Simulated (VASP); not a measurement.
Runs of VASP 6.6.1 on ZnSe. The structure is that of space group F-43m (No. 216), or close to it. The cells are those of the table. 

| level | cell | k mesh | smearing | gap on the mesh (eV) | pressure (GPa) | largest force (eV/Å) |
| --- | --- | --- | --- | --- | --- | --- |
| PBE | a = 3.805 Å, angles 60.0°, 2 atoms | 8 × 8 × 8 | fermi-dirac 0.02 eV | (b) | 16.9 | - |
| PBE | a = 4.006, b = 4.006, c = 4.106 Å, angles 59.2, 59.2, 58.3°, 2 atoms | 8 × 8 × 8 | fermi-dirac 0.02 eV | (c) | 2.5 | 0.02 |
| r2SCAN | a = 4.006 Å, angles 60.0°, 2 atoms | 8 × 8 × 8 | gaussian 0.01 eV | 1.87 | 0.1 | - |
| r2SCAN | a = 4.006, b = 4.006, c = 4.106 Å, angles 59.2, 59.2, 58.3°, 2 atoms | 8 × 8 × 8 | gaussian 0.01 eV | 1.69 | 0.2 | - |
| r2SCAN | a = 3.805 Å, angles 60.0°, 2 atoms | 8 × 8 × 8 | gaussian 0.01 eV | 2.58 | 14.4 | - |
| PBE | a = 4.006, b = 4.006, c = 4.106 Å, angles 59.2, 59.2, 58.3°, 2 atoms | 4 × 4 × 4 | gaussian 0.01 eV | 1.11 | 2.8 | 0.02 |
| PBE | a = 3.805 Å, angles 60.0°, 2 atoms | 4 × 4 × 4 | gaussian 0.01 eV | 1.95 | (a) | - |

Alike in all rows: task single point; potentials or basis VASP PAW PBE potentials, release 64 (Zn, Se); no spin polarisation; cutoff (eV) 520.

Problem. Estimate the missing entries.

Solution. (a) 17.5; (b) 1.96; (c) 1.12.

Caveats: some runs use coarse meshes; the PAW data sets were made with another functional, which shifts forces and pressure a little (some runs).

A k mesh can miss the band edges, and the runs leave out spin-orbit coupling on Se.

Wall time of the runs with 2 atoms in the input: PBE single point (4 runs), 4.1 to 31 s each; r2SCAN single point (3 runs), 47 s to 2.4 min each. They ran on one MPI rank of AMD EPYC 9R45 (Zen 5). Launch command: `mpirun -np 1 vasp_std > vasp.out`. This isn't a like-for-like benchmark. The hosts were shared with other jobs, which can slow a run.
